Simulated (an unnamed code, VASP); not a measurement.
## One calculation of CuCl, two programs

File POSCAR:

```
CuCl
1.0
    0.0000000000      2.7100000000      2.7100000000
    2.7100000000      0.0000000000      2.7100000000
    2.7100000000      2.7100000000      0.0000000000
Cu Cl
1 1
Direct
    0.0063913314      0.0063913314      0.0063913314
    0.2500000000      0.2500000000      0.2500000000
```

File INCAR.step1:

```
SYSTEM = CuCl
PREC = Accurate
ENCUT = 520
EDIFF = 1E-5
ISMEAR = -1
SIGMA = 0.05
LREAL = .False.
LASPH = .True.
NELM = 120
ALGO = Normal
ISIF = 2
LWAVE = .True.
NBANDS = 16
GGA = PE
GGA_COMPAT = .False.
```

File INCAR.step2:

```
SYSTEM = CuCl
PREC = Accurate
ENCUT = 520
EDIFF = 1E-6
ISMEAR = -1
SIGMA = 0.05
LREAL = .False.
LASPH = .True.
NELM = 120
ALGO = Normal
ISIF = 2
LWAVE = .False.
LCHARG = .True.
GGA = PE
LHFCALC = .True.
AEXX = 0.25
PRECFOCK = Normal
LELF = .True.
LVHAR = .True.
NBANDS = 16
ISTART = 1
GGA_COMPAT = .False.
```

Contents of KPOINTS:

```
regular mesh
0
Gamma
  4 4 4
  0 0 0
```

Input for the unnamed code:

```yaml
crystal:
  lattice:
    - [0.0, 2.71, 2.71]
    - [2.71, 0.0, 2.71]
    - [2.71, 2.71, 0.0]
  atoms:
    - { symbol: Cu, position: [0.0063913314, 0.0063913314, 0.0063913314] }
    - { symbol: Cl, position: [0.25, 0.25, 0.25] }
kpoints:
  mp_grid: { grid: [4, 4, 4] }
hamiltonian:
  xc: pbe0
  pseudopotentials:
    kind: paw
    paw:
      Cl: "pseudopotentials/pbe/paw/dft_paw_generated_hard_1/Cl.paw"
      Cu: "pseudopotentials/pbe/paw/dft_paw_generated_hard_1/Cu.paw"
scf:
  occupations: { method: fermi_dirac, width: 0.05 }
  convergence: { dr2_threshold: "1e-10 eV" }
  exx: { energy_threshold: "2e-8 eV" }
output:
  forces: true
  stress: true
  eigenvalues: true
```

Alike in both runs: task single point; functional PBE0; k mesh 4 × 4 × 4; occupations fermi-dirac, width 0.05 eV; no spin polarisation.

|  | VASP | unnamed code |
| --- | --- | --- |
| version | VASP 6.6.1 | unnamed-code development build |
| potentials or method | VASP PAW PBE potentials, release 64 (Cu, Cl) | plane waves, PAW datasets (generated hard set |
| plane-wave cutoff (eV) | 520 | 700 |
| valence electrons in the cell | 18 | 26 |

```tsv
	VASP	unnamed code	unnamed code less VASP
gap on the k mesh at the Fermi level (eV)	3.03	3.04	+0.014
rms of the force components (eV/Å)	0.085	0.085	0.0000
```

Atom by atom the forces differ by 0.000 eV/Å (rms over components). VASP's potentials hold 18 valence electrons a cell and the unnamed code's 26, so a difference there can come from the potentials and not from the codes.

The k mesh is coarse, so the values compare programs but aren't converged.

Command: `mpirun -np 1 vasp_std > vasp.out`.
